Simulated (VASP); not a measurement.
# Co (P6_3/mmc) in VASP: a series of runs

Co is run at these levels: r2SCAN; tasks: single point.

Everything below comes from runs of VASP 6.6.1. Logs are shortened: lines on timing, memory, paths and dates and some standing lists are left out, and cuts for length are marked.

## 1. The cell of the first run

It takes space group P6_3/mmc (No. 194, hexagonal). Conventional cell: a = 2.449 Å, b = 2.449 Å, c = 7.981 Å, α = 90.00°, β = 90.00°, γ = 120.00°. Within 3.2 Å of Co (site symmetry -3m) lie 12 Co at 2.45 Å. Co (site symmetry -6m2) has 12 Co at 2.45 Å within 3.2 Å.

## 2. Single point, r2SCAN (10.37 Å³/atom)

POSCAR reads:

```
Co
1.0
    2.4492622103      0.0000000000      0.0000000000
   -1.2246311052      2.1211232946      0.0000000000
    0.0000000000      0.0000000000      7.9812642507
Co
4
Direct
    0.0000000000      0.0000000000      1.0000000000
    0.0000000000      0.0000000000      0.5000000000
    0.3333333333      0.6666666667      0.2500000000
    0.6666666667      0.3333333333      0.7500000000
```

INCAR.step1 reads:

```
SYSTEM = Co
  PREC = Accurate
  ENCUT = 520
  ISMEAR = -1
  SIGMA = 0.1
  LREAL = .False.
  LASPH = .True.
  NELM = 100
  NBANDS = 26
  GGA = PE
  ALGO = Normal
  EDIFF = 1E-4
  LWAVE = .True.
  LCHARG = .False.
```

INCAR.step2 reads:

```
SYSTEM = Co
  PREC = Accurate
  ENCUT = 520
  EDIFF = 1E-7
  ISMEAR = -1
  SIGMA = 0.1
  LREAL = .False.
  LASPH = .True.
  NELM = 100
  ALGO = Normal
  ISIF = 2
  LWAVE = .False.
  LCHARG = .False.
  METAGGA = R2SCAN
  LMIXTAU = .True.
  NBANDS = 26
  ISTART = 1
```

KPOINTS reads:

```
Automatic mesh
0
Gamma
  17 17 5
  0 0 0
```

Potentials or basis: VASP PAW PBE potentials, release 64 (Co).

On the command line:

```console
> cat potpaw_PBE.64/Co/POTCAR > POTCAR
> cp INCAR.step1 INCAR
> mpirun -np 1 vasp_std > vasp.out
> cp INCAR.step2 INCAR
> mpirun -np 1 vasp_std > vasp.out
```

OUTCAR:

```text
SYSTEM = Co
   PREC = Accurate
   ENCUT = 520
   EDIFF = 1E-7
   ISMEAR = -1
   LREAL = .False.
   LASPH = .True.
   NELM = 100
   ISIF = 2
   METAGGA = R2SCAN
   ISTART = 1

 ion  position               nearest neighbor table
   1  0.000  0.000  0.000-   3 2.45   4 2.45   3 2.45   4 2.45   4 2.45   3 2.45
   2  0.000  0.000  0.500-   3 2.45   4 2.45   3 2.45   4 2.45   4 2.45   3 2.45
   3  0.333  0.667  0.250-   1 2.45   2 2.45   1 2.45   2 2.45   1 2.45   2 2.45
   4  0.667  0.333  0.750-   1 2.45   2 2.45   1 2.45   2 2.45   1 2.45   2 2.45

  LATTYP: Found a hexagonal cell.
 ALAT       =     2.4492622103
 C/A-ratio  =     3.2586401804

  Lattice vectors:

 A1 = (   2.4492622103,   0.0000000000,   0.0000000000)
 A2 = (  -1.2246311052,   2.1211232946,   0.0000000000)
 A3 = (   0.0000000000,   0.0000000000,   7.9812642507)

Analysis of symmetry for initial positions (statically):
=====================================================================
 Subroutine PRICEL returns:
 Original cell was already a primitive cell.

 Routine SETGRP: Setting up the symmetry group for a
 hexagonal supercell.

 Subroutine GETGRP returns: Found 24 space group operations
 (whereof 12 operations were pure point group operations)
 out of a pool of 24 trial point group operations.

The static configuration has the point symmetry D_3d.
 The point group associated with its full space group is D_6h.

Analysis of symmetry for dynamics (positions and initial velocities):
=====================================================================
 Subroutine PRICEL returns:
 Original cell was already a primitive cell.

 Routine SETGRP: Setting up the symmetry group for a
 hexagonal supercell.

 Subroutine GETGRP returns: Found 24 space group operations
 (whereof 12 operations were pure point group operations)
 out of a pool of 24 trial point group operations.

The dynamic configuration has the point symmetry D_3d.
 The point group associated with its full space group is D_6h.

 Subroutine INISYM returns: Found 24 space group operations
 (whereof 12 operations are pure point group operations),
 and found     1 'primitive' translations

----------------------------------------------------------------------------------------

                                     Primitive cell

  volume of cell :      41.4642

[... 84 lines left out ...]
   ISTART =      1    job   : 0-new  1-cont  2-samecut
   ICHARG =      0    charge: 1-file 2-atom 10-const
   ISPIN  =      1    spin polarized calculation?
   LNONCOLLINEAR =      F non collinear calculations
   LSORBIT =      F    spin-orbit coupling
   LASPH  =      T    aspherical Exc in radial PAW
   ENCUT  =  520.0 eV  38.22 Ry    6.18 a.u.   4.55  4.55 14.84*2*pi/ulx,y,z
   NELM   =    100;   NELMIN=  2; NELMDL=  0     # of ELM steps
   EDIFF  = 0.1E-06   stopping-criterion for ELM
   LREAL  =      F    real-space projection
   EDIFFG = 0.1E-05   stopping-criterion for IOM
   NSW    =      0    number of steps for IOM
   IBRION =     -1    ionic relax: 0-MD 1-quasi-New 2-CG
   NFREE  =      0    steps in history (QN), initial steepest desc. (CG)
   ISIF   =      2    stress and relaxation
   ISYM   =      2    0-nonsym 1-usesym 2-fastsym
   POTIM  = 0.5000    time-step for ionic-motion
   TEBEG  =    0.0;   TEEND  =   0.0 temperature during run
   PSTRESS=    0.0 pullay stress
   NELECT =      36.0000    total number of electrons
   NUPDOWN=      -1.0000    fix difference up-down
   EMIN   =  10.00;   EMAX   =-10.00  energy-range for DOS
   EFERMI =   0.00;   METHOD = LEGACY
   ISMEAR =    -1;   SIGMA  =   0.10  broadening in eV -4-tet -1-fermi 0-gaus
   EFERMI_NEDOS =   21; number of points for ismear=-14 and -15
   IALGO  =     38    algorithm
   IMIX   =      4    mixing-type and parameters
     AMIX     =   0.40;   BMIX     =  1.00
     AMIX_MAG =   1.60;   BMIX_MAG =  1.00
  volume/ion in A,a.u.               =      10.37        69.95
  Fermi-wavevector in a.u.,A,eV,Ry     =   1.561773  2.951324 33.186464  2.439136
  Thomas-Fermi vector in A             =   2.664790
   LORBIT       =      0    0 simple, 1 ext, 2 COOP (PROOUT), +10 PAW based schemes
   METAGGA = R2SCAN    functional components
   LHFCALC =     F    Hartree Fock is set to
   AEXX    =    0.0000 exact exchange contribution
   IVDW    =     0    specifies the selected vdW correction
   LEPSILON=     F    determine dielectric tensor
   LRPA    =     F    only Hartree local field effects (RPA)
 non-spin polarized calculation
  energy-cutoff  :      520.00
  volume of cell :       41.46
 maximum number of plane-waves:      1151
   NGX =  9   NGY =  9   NGZ = 29

 number of electron      35.9999944 magnetization

 Free energy of the ion-electron system (eV)
  ---------------------------------------------------
  ext. energy  EPLUGINS =         0.00000000
  ---------------------------------------------------
  free energy    TOTEN  =       -50.98313261 eV

  energy without entropy =      -50.67525722  energy(sigma->0) =      -50.82919492

 E-fermi :  10.6098     XC(G=0): -14.9221

 val. band max:       10.6082199142   @ k =   0.4118   0.0588   0.4000
 cond. band min:      10.6105078300   @ k =   0.0588   0.0000   0.4000
 fundamental gap:      0.0022879158
 Fermi energy:        10.6098170008

 k-point     1 :       0.0000    0.0000    0.0000
  band No.  band energies     occupation
      1       1.1214      2.00000
      2       3.5464      2.00000
      3       3.5506      2.00000
      4       5.6240      2.00000
      5       8.2155      2.00000
      6       8.2179      2.00000
[... 685 lines left out ...]
     25      18.8702      0.00000
     26      24.1288      0.00000

 [... further k-points ...]
[... 5 lines left out ...]
  --------------------------------------------------------------------------------------
  -------------------------------------------------------------------------------------
  Total       -2.5276722     -2.5276722     -2.5416889      0.0000000      0.0000000      0.0000000
  in kB      -97.6693838    -97.6693838    -98.2109911      0.0000000      0.0000000      0.0000000
  external PRESSURE =     -97.8499196 kB  Pullay stress =       0.0000000 kB

 VOLUME and BASIS-vectors are now :
 -----------------------------------------------------------------------------
  energy-cutoff  :      520.00
  volume of cell :       41.46
      direct lattice vectors                 reciprocal lattice vectors
     2.449262210  0.000000000  0.000000000     0.408286216  0.235724157  0.000000000
    -1.224631105  2.121123295  0.000000000     0.000000000  0.471448314  0.000000000
     0.000000000  0.000000000  7.981264251     0.000000000  0.000000000  0.125293433

 POSITION                                       TOTAL-FORCE (eV/Angst)
 -----------------------------------------------------------------------------------
      0.00000      0.00000      0.00000         0.000000      0.000000      0.000000
      0.00000      0.00000      3.99063         0.000000      0.000000      0.000000
     -0.00000      1.41408      1.99532        -0.000000      0.000000     -0.000000
      1.22463      0.70704      5.98595         0.000000     -0.000000      0.000000
 -----------------------------------------------------------------------------------
    total drift:                                0.000000     -0.000000      0.000000

  FREE ENERGIE OF THE ION-ELECTRON SYSTEM (eV)
  ---------------------------------------------------
  free  energy   TOTEN  =       -50.9831326125 eV

  energy  without entropy=      -50.6752572222  energy(sigma->0) =      -50.82919492
```

OUTCAR.step1:

```text
SYSTEM = Co
   PREC = Accurate
   ENCUT = 520
   ISMEAR = -1
   LREAL = .False.
   LASPH = .True.
   NELM = 100
[... 925 lines left out ...]
      0.00000      0.00000      3.99063        -0.000000     -0.000000     -0.000000
     -0.00000      1.41408      1.99532         0.000000     -0.000000      0.000000
      1.22463      0.70704      5.98595         0.000000      0.000000      0.000000
 -----------------------------------------------------------------------------------
    total drift:                                0.000000     -0.000000      0.000000

  FREE ENERGIE OF THE ION-ELECTRON SYSTEM (eV)
  ---------------------------------------------------
  free  energy   TOTEN  =       -27.4774706831 eV

  energy  without entropy=      -27.1509653885  energy(sigma->0) =      -27.31421804
```

Run time: 6.5 min. Hardware: 1 thread of Intel Xeon 8259CL, shared host; peak memory 0.22 GiB.

What came out:

```yaml
Free_energy: -50.9831 eV
Pressure: -9.8 GPa
Band_gap_on_the_k_mesh: zero (bands 18 and 19 overlap by 1.07 eV)
```

Levels at points of the mesh, in eV from the Fermi level:
```
           k point  band 15  band 16  band 17  band 18  band 19  band 20  band 21  band 22
(0.00, 0.00, 0.00)    -1.61    -0.91    -0.91    -0.51    -0.51    -0.21    -0.21    -0.18
```

Caveat: the cell stands under tension; the PAW data sets were made with another functional, which shifts forces and pressure a little; the run has no spin polarisation. Spin polarisation is off, so any magnetic state and its effect on volume and gap are missing.

[end of part 1 of 2]
